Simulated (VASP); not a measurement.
Input of a VASP 6.6.1 run:

POSCAR

```
Ag
1.0
    0.0000000000      2.0427500000      2.0427500000
    2.0427500000      0.0000000000      2.0427500000
    2.0427500000      2.0427500000      0.0000000000
Ag
1
Direct
    0.0000000000      0.0000000000      0.0000000000
```

Contents of INCAR.step1:

```
ISMEAR = 1
SIGMA = 0.1
LWAVE = T
LCHARG = T
ISIF = 2
NELM = 100
ALGO = Normal
PREC = Accurate
LASPH = T
LREAL = F
EDIFF = 1E-5
GGA_COMPAT = F
ENCUT = 500
GGA = PE
```

File INCAR.step2:

```
METAGGA = TPSS
ISMEAR = 1
SIGMA = 0.1
LWAVE = F
LCHARG = F
ISIF = 2
NELM = 100
ALGO = All
PREC = Accurate
LASPH = T
LREAL = F
EDIFF = 1E-6
GGA_COMPAT = F
ENCUT = 500
LMIXTAU = T
ISTART = 1
ISEARCH = 1
```

KPOINTS

```
k-points
0
Gamma
  11 11 11
```

Potentials or basis: VASP PAW PBE potentials, release 64 (Ag).

The run is started by

```sh
$ cat potpaw_PBE.64/Ag/POTCAR > POTCAR
$ cp INCAR.step1 INCAR
$ mpirun -np 1 vasp_std > vasp.out
$ cp INCAR.step2 INCAR
$ mpirun -np 1 vasp_std > vasp.out
```

(1) Estimate the pressure.

(2) Estimate the band gap on the k mesh.

## Answers

(1) -0.2 GPa.

(2) zero (an odd number of electrons rules out a gap without spin polarisation).

Caveat: the PAW data sets were made with another functional, which shifts forces and pressure a little.

The TPSS single point behind this took 20 s (wall time) on one MPI rank of Intel Xeon 6975P-C (Granite Rapids). The host was shared with other jobs, which can slow a run.
